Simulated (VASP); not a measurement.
A run of VASP 6.6.1 is set up as follows.

The input INCAR:

```
ALGO     = Normal         # electronic algorithm
DIPOL    = 0.5 0.5 0.500
EDIFF    = 1E-7           # SCF threshold, eV
ENCUT    = 520            # plane-wave cutoff, eV
GGA      = PE             # functional
IDIPOL   = 3            
ISIF     = 2              # what is computed and relaxed
ISMEAR   = 0              # smearing method
LASPH    = T              # aspherical terms in the spheres
LCHARG   = T              # write CHGCAR
LDIPOL   = T            
LELF     = T              # ELF
LREAL    = F              # projectors in reciprocal space
LVACPOTAV= T            
LVHAR    = T            
LWAVE    = F              # write WAVECAR
NBANDS   = 21             # bands
NELM     = 80             # most SCF steps
PREC     = Accurate       # precision mode
SIGMA    = 0.1            # smearing width, eV
```

KPOINTS

```
k-points
0
Gamma
  12 12 1
```

The input POSCAR:

```
Ge
1.0
    3.9860000000      0.0000000000      0.0000000000
   -1.9930000000      3.4519772595      0.0000000000
    0.0000000000      0.0000000000     28.0000000000
Ge
2
Direct
    0.3333333333      0.6666666667      0.5129821429
    0.6666666667      0.3333333333      0.4870178571
```

Potentials or basis: VASP PAW PBE potentials, release 64 (Ge_d).

Run with:

```bash
$ cat potpaw_PBE.64/Ge_d/POTCAR > POTCAR
$ mpirun -np 1 vasp_std > vasp.out
```

**Question.** Estimate the work function of the upper face.

**Answer.** 4.47 eV.

**Question.** What does it give for the largest force?

**Answer.** 0.112 eV/Å.

Forces on the atoms (eV/Å):
```
Ge   0.000  0.000 -0.112
Ge   0.000  0.000  0.112
```

Timing: the PBE single point behind this (2 atoms in its input) took 2.9 min on one MPI rank of Intel Xeon Platinum 8375C (Ice Lake). The host was shared with other jobs.
